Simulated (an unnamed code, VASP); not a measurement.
**Two plane-wave programs on FeCu**

```
Fe Cu
1.0
     1.43827   -1.98793    0.00000
     1.43827    1.98793    0.00000
     0.00000    0.00000    4.13814
Fe Cu
1 1
Direct
  0.00000 0.00000 0.00000
  0.50000 0.50000 0.50000
```

Alike in both runs: task single point; functional PBE; k mesh 18 × 18 × 10; occupations gaussian, width 0.1 eV; collinear spin.

|  | VASP | unnamed code |
| --- | --- | --- |
| version | VASP 6.6.1 | unnamed code |
| potentials or method | VASP PAW PBE potentials, release 64 (Fe, Cu) | scalar-relativistic, plane waves, PAW |
| plane-wave cutoff (eV) | 520 | 420 |
| valence electrons in the cell | 19 | 35 |

VASP gave:

```
gap on the k mesh at the Fermi level (eV)                     : none
pressure (GPa)                                                : 1.2
traceless stress, the component that is largest in VASP (GPa) : -0.81
net moment per atom (μB)                                      : 1.28
size of the moment on the site where the two differ most (μB) : 0.06
```

Task: Which values does the unnamed code return?

Result: gap on the k mesh at the Fermi level (eV): none; pressure (GPa): 1.0; traceless stress, the component that is largest in VASP (GPa): -0.59; net moment per atom (μB): 1.28; size of the moment on the site where the two differ most (μB): 0.09.

Site moments also hang on the region over which each program counts them. A gap of «none» marks a metal or a gap that the smearing closes. VASP's potentials hold 19 valence electrons a cell and the unnamed code's 35, so a difference there can come from the potentials and not from the codes.

Time and hardware:

|  | VASP | unnamed code |
| --- | --- | --- |
| wall time | not given | 53 s |
| run on | 1 core | 1 thread |
| processor | Intel Xeon 8259CL | Arm Neoverse V2 |
| launch command | `mpirun -np 1 vasp_std > vasp.out` | `dft run input.yaml --threads 1 --pin off --max-ram 2560MiB --backend cpu --events-out ev --progress --plain --runs-dir out` |

Each run was timed once on a host shared with other jobs, which can slow it. A run may also have computed things that aren't shown. The unnamed code was a development build. These times show the scale of the cost.
